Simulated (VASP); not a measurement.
Input of a VASP 6.6.1 run:

File INCAR:

```
SYSTEM = Si8N
ALGO     = Normal         ! electronic algorithm
EDIFF    = 1E-6           ! SCF threshold, eV
ENCUT    = 520            ! plane-wave cutoff, eV
GGA      = PE             ! functional
GGA_COMPAT= .False.      
ISIF     = 2              ! what is computed and relaxed
ISMEAR   = 0              ! smearing method
LASPH    = .True.         ! aspherical terms in the spheres
LCHARG   = .False.        ! write CHGCAR
LREAL    = .False.        ! projectors in reciprocal space
LWAVE    = .False.        ! write WAVECAR
NBANDS   = 28             ! bands
NELM     = 120            ! most SCF steps
PREC     = Accurate       ! precision mode
SIGMA    = 0.15           ! smearing width, eV
```

KPOINTS

```
k-points
0
Gamma
  6 6 6
  0 0 0
```

File POSCAR:

```
Si8N
1.0
    4.7218258405      2.7261474201      1.8874557466
   -4.7218258405      2.7261474201      1.8874557466
    0.0000000000     -5.4522948402      1.8874557466
Si N
8 1
Direct
    0.0198044603      0.7179030939      0.5216794332
    0.9801955397      0.2820969061      0.4783205668
    0.7140043589      0.7140043589      0.7140043589
    0.2820969061      0.4783205668      0.9801955397
    0.4783205668      0.9801955397      0.2820969061
    0.7179030939      0.5216794332      0.0198044603
    0.2859956411      0.2859956411      0.2859956411
    0.5216794332      0.0198044603      0.7179030939
    0.3845697605     -0.3116539002     -1.1468622063
```

Potentials or basis: VASP PAW PBE potentials, release 64 (Si, N).

The run is started by

```sh
$ cat potpaw_PBE.64/Si/POTCAR potpaw_PBE.64/N/POTCAR > POTCAR
$ mpirun -np 1 vasp_std > vasp.out
```

Question: Predict the band gap on the k mesh.

Answer: Zero (an odd number of electrons rules out a gap without spin polarisation).

Question: Estimate the pressure.

Answer: 5.7 GPa.

Forces in eV/Å, atoms in the order of the input:
```
Si  -0.178  0.376  0.137
Si   0.237 -0.108 -0.405
Si   0.021 -0.018  0.026
Si   1.041 -3.457 -1.574
Si  -0.209  1.097 -0.330
Si   1.001  0.346  0.479
Si   0.283 -0.111 -0.159
Si   0.162 -0.504 -0.060
N   -2.358  2.379  1.887
```

Caveat: an odd number of electrons without spin polarisation forces a metal; a magnetic or distorted state may lie lower.

Time and hardware: the PBE single point behind this (9 atoms in its input) took 12 min (wall time) on one MPI rank of virtual AMD Turin. The host was shared with other jobs, which can slow a run.
